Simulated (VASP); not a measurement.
# ZrNb2B4 (Immm) in VASP: notebook

The runs below take ZrNb2B4 through single point, with PBE.

Program: VASP 6.6.1. These are calculated values, not measurements. Logs are shortened: lines on timing, memory, paths and dates and some standing lists are left out, and cuts for length are marked.

### 1 The cell of the first run

Symmetry: Immm, No. 71, orthorhombic system. The conventional cell has a = 3.179 Å, b = 3.386 Å, c = 14.258 Å, α = 90.00°, β = 90.00°, γ = 90.00°. Zr (site symmetry mmm) has 12 B at 2.50 to 2.55 Å and 4 Nb at 3.09 Å and 4 Zr at 3.18 to 3.39 Å within 3.4 Å. Within 3.2 Å of Nb (site symmetry mm2) lie 7 B at 2.41 to 2.57 Å and 6 Nb at 2.95 to 3.18 Å and 2 Zr at 3.09 Å. B (site symmetry mm2) has 3 B at 1.86 to 1.88 Å and 2 Nb at 2.41 Å and 4 Zr at 2.50 Å within 2.6 Å. B (site symmetry mm2) has 2 B at 1.86 Å and 5 Nb at 2.44 to 2.57 Å and 2 Zr at 2.55 Å within 2.6 Å.

### 2 Single point, PBE

File INCAR:

```
SYSTEM = ZrNb2B4
PREC     = Accurate       ! precision mode
ENCUT    = 500            ! plane-wave cutoff, eV
EDIFF    = 1E-6           ! SCF threshold, eV
ISMEAR   = 0              ! smearing method
SIGMA    = 0.2            ! smearing width, eV
LREAL    = .FALSE.        ! projectors in reciprocal space
LASPH    = .TRUE.         ! aspherical terms in the spheres
NELM     = 120            ! most SCF steps
ALGO     = Normal         ! electronic algorithm
ISIF     = 2              ! what is computed and relaxed
LWAVE    = .FALSE.        ! write WAVECAR
LCHARG   = .FALSE.        ! write CHGCAR
GGA      = PE             ! functional
NBANDS   = 34             ! bands
GGA_COMPAT= .FALSE.
```

File KPOINTS:

```
Automatic mesh
0
G
  7 7 7
  0 0 0
```

File POSCAR:

```
ZrNb2B4
1.0
   -1.5894770131      1.6930530695      7.1291977810
    1.5894770131     -1.6930530695      7.1291977810
    1.5894770131      1.6930530695     -7.1291977810
Zr Nb B
1 2 4
Direct
    0.0000000000      0.5000000000      0.5000000000
    0.8140085585      0.8140085585      0.0000000000
    0.1859914415      0.1859914415      0.0000000000
    0.5657848835      0.0657848835      0.5000000000
    0.4342151165      0.9342151165      0.5000000000
    0.6336608715      0.6336608715      0.0000000000
    0.3663391285      0.3663391285      0.0000000000
```

Potentials or basis: VASP PAW PBE potentials, release 64 (Zr_sv, Nb_sv, B).

Command:

```
$ cat potpaw_PBE.64/Zr_sv/POTCAR potpaw_PBE.64/Nb_sv/POTCAR potpaw_PBE.64/B/POTCAR > POTCAR
$ mpirun -np 1 vasp_std > vasp.out
```

OUTCAR:

```text
SYSTEM = ZrNb2B4
   PREC = Accurate
   ENCUT = 500
   EDIFF = 1E-6
   ISMEAR = 0
   LREAL = .FALSE.
   LASPH = .TRUE.
   NELM = 120
   ISIF = 2
   GGA = PE

 ion  position               nearest neighbor table
   1  0.000  0.500  0.500-   4 2.50   4 2.50   4 2.50   5 2.50   4 2.50   5 2.50   5 2.50   5 2.50
                             7 2.55   6 2.55   7 2.55   6 2.55   2 3.09   2 3.09   3 3.09   3 3.09
   2  0.814  0.814  0.000-   5 2.41   5 2.41   7 2.44   7 2.44   7 2.44   7 2.44   6 2.57   3 2.95
                             3 2.95   3 2.95   3 2.95   1 3.09   1 3.09
   3  0.186  0.186  0.000-   4 2.41   4 2.41   6 2.44   6 2.44   6 2.44   6 2.44   7 2.57   2 2.95
                             2 2.95   2 2.95   2 2.95   1 3.09   1 3.09
   4  0.566  0.066  0.500-   6 1.86   6 1.86   5 1.88   3 2.41   3 2.41   1 2.50   1 2.50   1 2.50
                             1 2.50
   5  0.434  0.934  0.500-   7 1.86   7 1.86   4 1.88   2 2.41   2 2.41   1 2.50   1 2.50   1 2.50
                             1 2.50
   6  0.634  0.634  0.000-   4 1.86   4 1.86   3 2.44   3 2.44   3 2.44   3 2.44   1 2.55   1 2.55
                             2 2.57
   7  0.366  0.366  0.000-   5 1.86   5 1.86   2 2.44   2 2.44   2 2.44   2 2.44   1 2.55   1 2.55
                             3 2.57

  LATTYP: Found a body centered orthorhombic cell.
 ALAT       =     3.1789540262
 B/A-ratio  =     1.0651636076
 C/A-ratio  =     4.4852474885

  Lattice vectors:

 A1 = (  -1.5894770131,   1.6930530695,   7.1291977810)
 A2 = (   1.5894770131,  -1.6930530695,   7.1291977810)
 A3 = (   1.5894770131,   1.6930530695,  -7.1291977810)

Analysis of symmetry for initial positions (statically):
=====================================================================
 Subroutine PRICEL returns:
 Original cell was already a primitive cell.

 Routine SETGRP: Setting up the symmetry group for a
 body centered orthorhombic supercell.

 Subroutine GETGRP returns: Found  8 space group operations
 (whereof  8 operations were pure point group operations)
 out of a pool of  8 trial point group operations.

The static configuration has the point symmetry D_2h.

Analysis of symmetry for dynamics (positions and initial velocities):
=====================================================================
 Subroutine PRICEL returns:
 Original cell was already a primitive cell.

 Routine SETGRP: Setting up the symmetry group for a
 body centered orthorhombic supercell.

 Subroutine GETGRP returns: Found  8 space group operations
 (whereof  8 operations were pure point group operations)
 out of a pool of  8 trial point group operations.

The dynamic configuration has the point symmetry D_2h.

 Subroutine INISYM returns: Found  8 space group operations
 (whereof  8 operations are pure point group operations),
 and found     1 'primitive' translations

----------------------------------------------------------------------------------------

                                     Primitive cell

  volume of cell :      76.7407

  direct lattice vectors                    reciprocal lattice vectors
    -1.589477013  1.693053069  7.129197781     0.000000000  0.295324470  0.070134118
     1.589477013 -1.693053069  7.129197781     0.314568878  0.000000000  0.070134118
     1.589477013  1.693053069 -7.129197781     0.314568878  0.295324470  0.000000000

  length of vectors
     7.497888161  7.497888161  7.497888161     0.303538032  0.322292372  0.431474358

  position of ions in fractional coordinates (direct lattice)
     0.000000000  0.500000000  0.500000000
     0.814008558  0.814008558  0.000000000
     0.185991442  0.185991442  0.000000000
     0.565784884  0.065784884  0.500000000
     0.434215116  0.934215116  0.500000000
     0.633660871  0.633660871  0.000000000
     0.366339129  0.366339129  0.000000000

  ion indices of the primitive-cell ions
   primitive index   ion index
                 1           1
                 2           2
                 3           3
                 4           4
                 5           5
                 6           6
                 7           7

----------------------------------------------------------------------------------------

 KPOINTS: Automatic mesh

Automatic generation of k-mesh.
 Grid dimensions read from file:
 generate k-points for:    7    7    7

 Generating k-lattice:

  Cartesian coordinates                     Fractional coordinates (reciprocal lattice)
     0.000000000  0.042189210  0.010019160     0.142857143 -0.000000000  0.000000000
     0.044938411  0.000000000  0.010019160     0.000000000  0.142857143  0.000000000
     0.044938411  0.042189210  0.000000000     0.000000000 -0.000000000  0.142857143

  Length of vectors
     0.043362576  0.046041767  0.061639194

  Shift w.r.t. Gamma in fractional coordinates (k-lattice)
     0.000000000  0.000000000  0.000000000

 Subroutine IBZKPT returns following result:
 ===========================================

 Found     64 irreducible k-points:

 Following reciprocal coordinates:
            Coordinates               Weight
  0.000000  0.000000  0.000000      1.000000
  0.142857  0.000000 -0.000000      4.000000
  0.285714  0.000000  0.000000      4.000000
  0.428571 -0.000000  0.000000      4.000000
 -0.000000  0.142857  0.000000      4.000000
  0.142857  0.142857  0.000000      8.000000
[... 16 lines left out ...]
 -0.428571  0.428571  0.000000      4.000000
 -0.285714  0.428571  0.000000      8.000000
 [... further k-points ...]
   k-points           NKPTS =     64   k-points in BZ     NKDIM =     64   number of bands    NBANDS=     34
   number of dos      NEDOS =    301   number of ions     NIONS =      7
   total plane-waves  NPLWV = 175616
   dimension x,y,z NGX =    56 NGY =   56 NGZ =   56
   dimension x,y,z NGXF=   112 NGYF=  112 NGZF=  112
   ions per type =               1   2   4
   NGX,Y,Z   is equivalent  to a cutoff of  12.42, 12.42, 12.42 a.u.
   NGXF,Y,Z  is equivalent  to a cutoff of  24.83, 24.83, 24.83 a.u.
 SYSTEM =  ZrNb2B4
   PREC   = accura    normal or accurate (medium, high low for compatibility)
   ISTART =      0    job   : 0-new  1-cont  2-samecut
   ICHARG =      2    charge: 1-file 2-atom 10-const
   ISPIN  =      1    spin polarized calculation?
   LNONCOLLINEAR =      F non collinear calculations
   LSORBIT =      F    spin-orbit coupling
   LASPH  =      T    aspherical Exc in radial PAW
   ENCUT  =  500.0 eV  36.75 Ry    6.06 a.u.  13.67 13.67 13.67*2*pi/ulx,y,z
   NELM   =    120;   NELMIN=  2; NELMDL= -5     # of ELM steps
   EDIFF  = 0.1E-05   stopping-criterion for ELM
   LREAL  =      F    real-space projection
   EDIFFG = 0.1E-04   stopping-criterion for IOM
   NSW    =      0    number of steps for IOM
   IBRION =     -1    ionic relax: 0-MD 1-quasi-New 2-CG
   NFREE  =      0    steps in history (QN), initial steepest desc. (CG)
   ISIF   =      2    stress and relaxation
   ISYM   =      2    0-nonsym 1-usesym 2-fastsym
   POTIM  = 0.5000    time-step for ionic-motion
   TEBEG  =    0.0;   TEEND  =   0.0 temperature during run
   PSTRESS=    0.0 pullay stress
   NELECT =      50.0000    total number of electrons
   NUPDOWN=      -1.0000    fix difference up-down
   EMIN   =  10.00;   EMAX   =-10.00  energy-range for DOS
   EFERMI =   0.00;   METHOD = LEGACY
   ISMEAR =     0;   SIGMA  =   0.20  broadening in eV -4-tet -1-fermi 0-gaus
   EFERMI_NEDOS =   21; number of points for ismear=-14 and -15
   IALGO  =     38    algorithm
   IMIX   =      4    mixing-type and parameters
     AMIX     =   0.40;   BMIX     =  1.00
     AMIX_MAG =   1.60;   BMIX_MAG =  1.00
  volume/ion in A,a.u.               =      10.96        73.98
  Fermi-wavevector in a.u.,A,eV,Ry     =   1.419242  2.681978 27.405491  2.014247
  Thomas-Fermi vector in A             =   2.540283
   LORBIT       =      0    0 simple, 1 ext, 2 COOP (PROOUT), +10 PAW based schemes
   GGA     = PE    functional components
   LHFCALC =     F    Hartree Fock is set to
   AEXX    =    0.0000 exact exchange contribution
   IVDW    =     0    specifies the selected vdW correction
   LEPSILON=     F    determine dielectric tensor
   LRPA    =     F    only Hartree local field effects (RPA)
 non-spin polarized calculation
 Gauss-broadening in eV      SIGMA  =   0.20
  energy-cutoff  :      500.00
  volume of cell :       76.74
 maximum number of plane-waves:      1966
   NGX = 27   NGY = 27   NGZ = 27

 number of electron      50.0000001 magnetization

 Free energy of the ion-electron system (eV)
  ---------------------------------------------------
  ext. energy  EPLUGINS =         0.00000000
  ---------------------------------------------------
  free energy    TOTEN  =       -61.89227029 eV

  energy without entropy =      -61.87096634  energy(sigma->0) =      -61.88161831

 E-fermi :  11.0377     XC(G=0): -12.6992

 val. band max:       11.0081207843   @ k =  -0.4286  -0.4286   0.2857
 cond. band min:      11.0949008106   @ k =   0.2857  -0.1429   0.1429
 fundamental gap:      0.0867800263
 Fermi energy:        11.0377080658

 k-point     1 :       0.0000    0.0000    0.0000
  band No.  band energies     occupation
      1     -43.8877      2.00000
      2     -43.7425      2.00000
      3     -37.2728      2.00000
      4     -20.1545      2.00000
      5     -20.0506      2.00000
      6     -19.8269      2.00000
[... 26 lines left out ...]
     33      14.9512      0.00000
     34      15.4429      0.00000

 k-point     2 :       0.1429    0.0000   -0.0000
  band No.  band energies     occupation
      1     -43.8777      2.00000
      2     -43.7468      2.00000
      3     -37.2670      2.00000
      4     -20.1631      2.00000
      5     -20.1248      2.00000
      6     -19.8085      2.00000
[... 26 lines left out ...]
     33      15.3880      0.00000
     34      15.8598      0.00000

 k-point     3 :       0.2857    0.0000    0.0000
  band No.  band energies     occupation
      1     -43.8512      2.00000
      2     -43.7605      2.00000
      3     -37.2540      2.00000
      4     -20.2471      2.00000
      5     -20.2112      2.00000
      6     -19.7699      2.00000
[... 26 lines left out ...]
     33      15.2853      0.00000
     34      15.3205      0.00000

 k-point     4 :       0.4286   -0.0000    0.0000
  band No.  band energies     occupation
      1     -43.8170      2.00000
      2     -43.7846      2.00000
      3     -37.2435      2.00000
      4     -20.3136      2.00000
      5     -20.2883      2.00000
      6     -19.7509      2.00000
[... 26 lines left out ...]
     33      14.9656      0.00000
     34      15.2574      0.00000

 k-point     5 :      -0.0000    0.1429    0.0000
  band No.  band energies     occupation
      1     -43.8747      2.00000
      2     -43.7438      2.00000
      3     -37.2619      2.00000
      4     -20.1522      2.00000
      5     -20.0257      2.00000
      6     -19.9640      2.00000
[... 621 lines left out ...]
 k-point    22 :       0.4286    0.4286    0.0000
  band No.  band energies     occupation
      1     -43.7746      2.00000
      2     -43.7673      2.00000
      3     -37.1893      2.00000
      4     -20.2681      2.00000
      5     -20.2640      2.00000
      6     -19.9440      2.00000
[... 26 lines left out ...]
     33      16.9639      0.00000
     34      17.2549      0.00000

 k-point    23 :      -0.4286    0.4286    0.0000
  band No.  band energies     occupation
      1     -43.7746      2.00000
      2     -43.7673      2.00000
      3     -37.1893      2.00000
      4     -20.2666      2.00000
      5     -20.2663      2.00000
      6     -19.9433      2.00000
[... 26 lines left out ...]
     33      16.8274      0.00000
     34      17.1721      0.00000

 k-point    24 :      -0.2857    0.4286    0.0000
  band No.  band energies     occupation
      1     -43.7863      2.00000
      2     -43.7660      2.00000
      3     -37.1993      2.00000
      4     -20.2332      2.00000
      5     -20.2287      2.00000
      6     -19.9907      2.00000
[... 26 lines left out ...]
     33      16.0902      0.00000
     34      16.4852      0.00000

 [... further k-points ...]

------------------------ aborting loop because EDIFF is reached ----------------------------------------

  FORCE on cell =-STRESS in cart. coord.  units (eV):
  Direction    XX          YY          ZZ          XY          YZ          ZX
  --------------------------------------------------------------------------------------
  -------------------------------------------------------------------------------------
  Total       -0.3352463      0.0441344     -0.2662276     -0.0000000      0.0000000      0.0000000
  in kB       -6.9992113      0.9214294     -5.5582524     -0.0000000      0.0000000      0.0000000
  external PRESSURE =      -3.8786781 kB  Pullay stress =       0.0000000 kB

 VOLUME and BASIS-vectors are now :
 -----------------------------------------------------------------------------
  energy-cutoff  :      500.00
  volume of cell :       76.74
      direct lattice vectors                 reciprocal lattice vectors
    -1.589477013  1.693053069  7.129197781     0.000000000  0.295324470  0.070134118
     1.589477013 -1.693053069  7.129197781     0.314568878  0.000000000  0.070134118
     1.589477013  1.693053069 -7.129197781     0.314568878  0.295324470  0.000000000

 POSITION                                       TOTAL-FORCE (eV/Angst)
 -----------------------------------------------------------------------------------
      1.58948      0.00000      0.00000         0.000000      0.000000      0.000000
      0.00000      0.00000     11.60646         0.000000     -0.000000     -0.024129
      0.00000      0.00000      2.65194        -0.000000      0.000000      0.024129
      0.00000      1.69305      0.93799         0.000000      0.000000      0.005524
      1.58948      0.00000      6.19121        -0.000000      0.000000     -0.005524
      0.00000      0.00000      9.03499         0.000000     -0.000000      0.053245
      0.00000      0.00000      5.22341         0.000000     -0.000000     -0.053245
 -----------------------------------------------------------------------------------
    total drift:                               -0.000000     -0.000000      0.000000

  FREE ENERGIE OF THE ION-ELECTRON SYSTEM (eV)
  ---------------------------------------------------
  free  energy   TOTEN  =       -61.8922702860 eV

  energy  without entropy=      -61.8709663393  energy(sigma->0) =      -61.88161831
```

Wall time 8.4 min (1 thread of Intel Xeon Platinum 8488C (Sapphire Rapids), shared host); peak memory 0.5 GiB.

Results:

| Property | Result |
| --- | --- |
| Free energy | -61.8923 eV |
| Pressure | -0.4 GPa |
| Largest force | 0.053 eV/Å |
| Band gap on the k mesh | zero (bands 25 and 26 overlap by 1.25 eV) |

Forces on the atoms (eV/Å):
```
Zr   0.000  0.000  0.000
Nb   0.000  0.000 -0.024
Nb   0.000  0.000  0.024
B    0.000  0.000  0.006
B    0.000  0.000 -0.006
B    0.000  0.000  0.053
B    0.000  0.000 -0.053
```

Levels at points of the mesh, in eV from the Fermi level:
| k point | band 23 | band 24 | band 25 | band 26 | band 27 | band 28 |
| --- | --- | --- | --- | --- | --- | --- |
| (0.00, 0.00, 0.00) | -2.00 | -1.54 | 0.62 | 0.93 | 0.99 | 2.44 |

(Part 1 of 2 ends here.)
